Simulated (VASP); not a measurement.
A run of VASP 6.6.1:

INCAR

```
SYSTEM = LaGaO3
  PREC = Accurate
  ENCUT = 600
  EDIFF = 1E-7
  ISMEAR = 0
  SIGMA = 0.02
  LREAL = .False.
  LASPH = .True.
  NELM = 200
  ALGO = Normal
  ISIF = 3
  LWAVE = .False.
  LCHARG = .False.
  GGA = CA
  IBRION = 2
  NSW = 100
  EDIFFG = -0.002
  GGA_COMPAT = .False.
  NELMIN = 4
  LMAXMIX = 6
```

File KPOINTS:

```
Automatic mesh
0
Gamma
  6 6 6
  0 0 0
```

POSCAR

```
LaGaO3
1.0
    3.8293148687      0.0000000000      0.0000000000
    0.0000000000      3.8293148687      0.0000000000
    0.0000000000      0.0000000000      3.8293148687
La Ga O
1 1 3
Direct
    0.0000000000      0.0000000000      0.0000000000
    0.5000000000      0.5000000000      0.5000000000
    0.5000000000      0.5000000000      0.0000000000
    0.0000000000      0.5000000000      0.5000000000
    0.5000000000      0.0000000000      0.5000000000
```

Potentials or basis: VASP PAW LDA potentials, release 64 (La, Ga_d, O).

Launch:

```console
$ cat potpaw_LDA.64/La/POTCAR potpaw_LDA.64/Ga_d/POTCAR potpaw_LDA.64/O/POTCAR > POTCAR
$ mpirun -np 1 vasp_std > vasp.out
```

Hardware: 1 thread of Intel Xeon 8481C, with other jobs on the host.

Problem. How long does it take, and how much memory?

Solution. Run time: 96 s on 1 thread of Intel Xeon 8481C, with other jobs on the host, peak memory 0.19 GiB. Counts: scf iterations 32, k points 20, ion steps 3.
